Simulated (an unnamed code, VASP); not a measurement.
One calculation of Ir, two programs

```xyz
1
Lattice="0.0000 1.9057 1.9057 1.9057 0.0000 1.9057 1.9057 1.9057 0.0000" Properties=species:S:1:pos:R:3 pbc="T T T"
Ir    0.0000    0.0000    0.0000
```

Alike in both runs: functional LDA; k mesh 18 × 18 × 18; occupations fermi-dirac, width 0.08 eV; no spin polarisation.

The unnamed code relaxed the structure, and its values are those at the end. VASP's run is a single point on that final structure, the one shown.

```csv
,VASP,unnamed code
version,VASP 6.6.1,unnamed code
potentials or method,"VASP PAW LDA potentials, release 64 (Ir_sv_GW)","PAW with the unnamed code's default frozen-core files, scalar-relativistic"
plane-wave cutoff (eV),560,420
valence electrons in the cell,17,17
```

|  | VASP | unnamed code | unnamed code less VASP |
| --- | --- | --- | --- |
| pressure (GPa) | -0.4 | 0.0 | +0.36 |

LDA's correlation is that of Perdew and Zunger in VASP and of Perdew and Wang (1992) in the unnamed code.

Neither program's run includes spin-orbit coupling.

Time and hardware:

- unnamed code: 5.5 s of wall time on 1 thread of an Arm Neoverse V2, started by `dft run input.yaml --threads 1 --pin off --max-ram 3584MiB --backend cpu --events-out ev --progress --plain --runs-dir out`.

Each time is that of a single run on a shared host, so it is rough. The unnamed code's time covers its whole relaxation, of 4 steps. The unnamed code was a development build. These times show the scale of the cost.
